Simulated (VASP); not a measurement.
BaHfO3: single point with PBE

The system is BaHfO3.

```
Ba Hf O
1.0
     4.20662    0.00000    0.00000
     0.00000    4.20662    0.00000
     0.00000    0.00000    4.20662
Ba Hf O
1 1 3
Direct
  0.00000 0.00000 0.00000
  0.50000 0.50000 0.50000
  0.50000 0.50000 0.00000
  0.00000 0.50000 0.50000
  0.50000 0.00000 0.50000
```

| Property | Result |
| --- | --- |
| Program | VASP 6.6.1 |
| Task | single point |
| Functional | PBE |
| Potentials or basis | VASP PAW PBE potentials, release 64 (Ba_sv, Hf_pv, O) |
| Cutoff | 600 eV |
| k mesh | 6 × 6 × 6 |
| Occupations | gaussian, width 0.02 eV |
| Spin | no spin polarisation |

- Pressure: -0.8 GPa
- Band gap on the k mesh: 3.54 eV (least direct gap 3.78 eV)

Levels at points of the mesh, in eV from the valence-band top:
```csv
k point,band 16,band 17,band 18,band 19,band 20,band 21,band 22,band 23
"(0.00, 0.00, 0.00)",-0.95,-0.24,-0.24,-0.24,3.54,3.54,3.54,4.67
"(0.50, 0.00, 0.00)",-1.69,-1.63,-0.55,-0.55,4.07,6.20,6.20,6.41
"(0.50, 0.50, 0.00)",-1.07,-0.93,-0.93,-0.08,6.10,6.10,6.46,6.81
"(0.50, 0.50, 0.50)",-2.50,0.00,0.00,0.00,5.94,5.94,5.94,7.61
```

Wall time 54 s on 1 thread of Intel Xeon 8481C (shared host), peak memory 0.23 GiB.

Caveat: spin-orbit coupling is left out, which moves the levels of the heavy elements. A k mesh can miss the band edges.
